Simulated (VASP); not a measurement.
Ta: single point with HSE06

Crystal: Ta.

```xyz
1
Lattice="-1.6577 1.6577 1.6577 1.6577 -1.6577 1.6577 1.6577 1.6577 -1.6577" Properties=species:S:1:pos:R:3 pbc="T T T"
Ta    0.0000    0.0000    0.0000
```

| Item | Value |
| --- | --- |
| Program | VASP 6.6.1 |
| Task | single point |
| Functional | HSE06 |
| Potentials or basis | VASP PAW PBE potentials, release 64 (Ta_pv) |
| Cutoff | 520 eV |
| k mesh | 10 × 10 × 10 |
| Occupations | gaussian, width 0.05 eV |
| Spin | no spin polarisation |

```json
{
 "Pressure": "-1.8 GPa",
 "Band gap on the k mesh": "zero (an odd number of electrons rules out a gap without spin polarisation)"
}
```

Levels at points of the mesh, in eV from the Fermi level:
```
           k point  band 1  band 2  band 3  band 4  band 5  band 6  band 7  band 8  band 9  band 10
(0.00, 0.00, 0.00)  -35.44  -35.44  -35.44   -8.91    1.23    1.23    1.23    4.85    4.85    16.00
(0.50, 0.00, 0.00)  -36.72  -35.83  -35.44   -4.90   -1.67    1.44    4.70    5.75    8.67    12.73
(0.50, 0.50, 0.50)  -36.30  -36.30  -36.30   -4.22   -4.22    7.68    7.68    7.68    9.35     9.35
```

Run time: 54 min on 2 MPI ranks on AMD EPYC 9R14 (Zen 4), with other jobs on the host, peak memory 0.25 GiB a rank.

Caveat: the PAW data sets were made with another functional, which shifts forces and pressure a little; spin-orbit coupling is left out, which moves the levels of the heavy elements.
